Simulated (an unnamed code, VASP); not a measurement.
# Bi6O in VASP and in the unnamed code

```
Bi O
1.0
    -3.20069    5.54004    0.00193
    -6.40065    0.00043    0.00249
    -3.20278    1.84768    5.93568
Bi O
6 1
Direct
  0.48245 0.33126 0.27965
  0.33155 0.90675 0.27958
  0.90690 0.48270 0.27918
  0.07940 0.42365 0.76569
  0.73052 0.07999 0.76573
  0.42402 0.73058 0.76576
  0.04516 0.04506 0.86442
```

Change from the starting cell: cell x1, atoms moved at random (sigma 0.15 Å) and cell strained at random (1.5 %), then relaxed without symmetry.

Alike in both runs: functional PBE; k mesh 6 × 6 × 6; occupations gaussian, width 0.2 eV; no spin polarisation.

The unnamed code relaxed the structure, and its values are those at the end. VASP's run is a single point on that final structure, the one shown.

|  | VASP | unnamed code |
| --- | --- | --- |
| version | VASP 6.6.1 | unnamed code |
| potentials or method | VASP PAW PBE potentials, release 64 (Bi_d, O) | scalar-relativistic, plane waves, PAW |
| plane-wave cutoff (eV) | 520 | 420 |
| valence electrons in the cell | 96 | 96 |

The unnamed code gave:

```
gap on the k mesh at the Fermi level (eV) : none
pressure (GPa)                            : 0.1
rms of the force components (eV/Å)        : 0.004
```

**Question.** What did VASP give for the same quantities?

**Answer.** gap on the k mesh at the Fermi level (eV): none; pressure (GPa): 0.0; rms of the force components (eV/Å): 0.010.

A gap of «none» marks a metal or a gap that the smearing closes.

Neither program's run includes spin-orbit coupling.

How long it took:

|  | VASP | unnamed code |
| --- | --- | --- |
| wall time | not given | 12 min |
| run on | 1 core | 1 thread |
| processor | virtual AMD Turin | Intel Xeon Platinum 8488C (Sapphire Rapids) |
| launch command | `mpirun -np 1 vasp_std > vasp.out` | `dft run input.yaml --threads 1 --pin off --max-ram 2560MiB --backend cpu --events-out ev --progress --plain --runs-dir out` |

Each run was timed once on a host shared with other jobs, which can slow it. The unnamed code's time covers its whole relaxation, of 9 steps. The unnamed code was a development build.
